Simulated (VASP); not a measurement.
The system is PbSe2.

```
Pb Se
1.0
     0.00000    3.48691    3.48691
     3.48691    0.00000    3.48691
     3.48691    3.48691    0.00000
Pb Se
1 2
Direct
  0.00000 0.00000 0.00000
  0.25000 0.25000 0.25000
  0.75000 0.75000 0.75000
```

| Quantity | Value |
| --- | --- |
| Program | VASP 6.6.1 |
| Task | relaxation of cell and atoms |
| Functional | r2SCAN |
| Dispersion | rVV10 |
| Potentials or basis | VASP PAW PBE potentials, release 64 (Pb_d, Se) |
| Cutoff | 550 eV |
| k mesh | 6 × 6 × 6 |
| Occupations | fermi-dirac, width 0.03 eV |
| Spin | no spin polarisation |

At the start: pressure 1.3 GPa; volume 28.26 Å³/atom.

Task: How do energy, volume and symmetry change on relaxing?

Result: Over 3 steps the energy falls by 3.0 meV/atom and the volume is 29.01 Å³/atom (+2.6 %); space group Fm-3m (No. 225, to 0.1 Å) before and after.

Step by step:
| step | energy change (eV) | largest force (eV/Å) | pressure (GPa) | volume (Å³) |
| --- | --- | --- | --- | --- |
| 1 | 0.0000 | 0.0000 | 1.31 | 84.79 |
| 2 | -0.0083 | 0.0000 | -0.33 | 87.66 |
| 3 | -0.0089 | 0.0000 | 0.01 | 87.04 |

Final structure:
```
Pb Se
1.0
     0.00000    3.51740    3.51740
     3.51740    0.00000    3.51740
     3.51740    3.51740    0.00000
Pb Se
1 2
Direct
  0.00000 0.00000 0.00000
  0.25000 0.25000 0.25000
  0.75000 0.75000 0.75000
```

Caveat: the structure was generated, so it needn't be the stable form of PbSe2; the PAW data sets were made with another functional, which shifts forces and pressure a little.

The VASP run behind this (3 atoms in its input) needed 14 min of wall time on one MPI rank of Intel Xeon 8481C. The command was `mpirun -np 1 vasp_std > vasp.out`. The host was shared with other jobs, which can slow a run.
